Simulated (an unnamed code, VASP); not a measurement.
# Two plane-wave programs on MgF2

```
Mg F
1.0
     5.01392    0.00000    0.00000
     0.00000    5.01392    0.00000
     0.00000    0.00000    5.01392
Mg F
4 8
Cartesian
  0.0000 0.0000 0.0000
  2.5070 0.0000 2.5070
  2.5070 2.5070 0.0000
  0.0000 2.5070 2.5070
  1.7042 1.7042 1.7042
  0.8028 3.3097 4.2112
  4.2112 0.8028 3.3097
  3.3097 4.2112 0.8028
  3.3097 3.3097 3.3097
  4.2112 1.7042 0.8028
  0.8028 4.2112 1.7042
  1.7042 0.8028 4.2112
```

Alike in both runs: functional PBE; k mesh 6 × 6 × 6; occupations gaussian, width 0.02 eV; no spin polarisation.

The unnamed code relaxed the structure, and its values are those at the end. VASP's run is a single point on that final structure, the one shown.

```csv
,VASP,unnamed code
version,VASP 6.6.1,unnamed code
potentials or method,"VASP PAW PBE potentials, release 64 (Mg, F), cutoff 600 eV","scalar-relativistic, plane waves, PAW"
valence electrons in the cell,64,96
```

The unnamed code gave:

- gap on the k mesh at the Fermi level (eV): 6.73
- least direct gap on the mesh (eV): 6.73
- pressure (GPa): 0.1

**Question.** What did VASP give for the same quantities?

**Answer.** gap on the k mesh at the Fermi level (eV): 6.68; least direct gap on the mesh (eV): 6.68; pressure (GPa): -1.1.

VASP's potentials hold 64 valence electrons a cell and the unnamed code's 96, so a difference there can come from the potentials and not from the codes.

Time and hardware:

|  | unnamed code | VASP |
| --- | --- | --- |
| wall time | 24 s | not given |
| run on | 1 thread | 1 core |
| processor | Arm Neoverse V1 | Intel Xeon 8259CL |
| launch command | `dft run input.yaml --threads 1 --pin off --max-ram 2560MiB --backend cpu --events-out ev --progress --plain --runs-dir out` | `mpirun -np 1 vasp_std > vasp.out` |

Each run was timed once on a host shared with other jobs, which can slow it. The unnamed code's time covers its whole relaxation, of 2 steps. The unnamed code was a development build. These times show the scale of the cost.
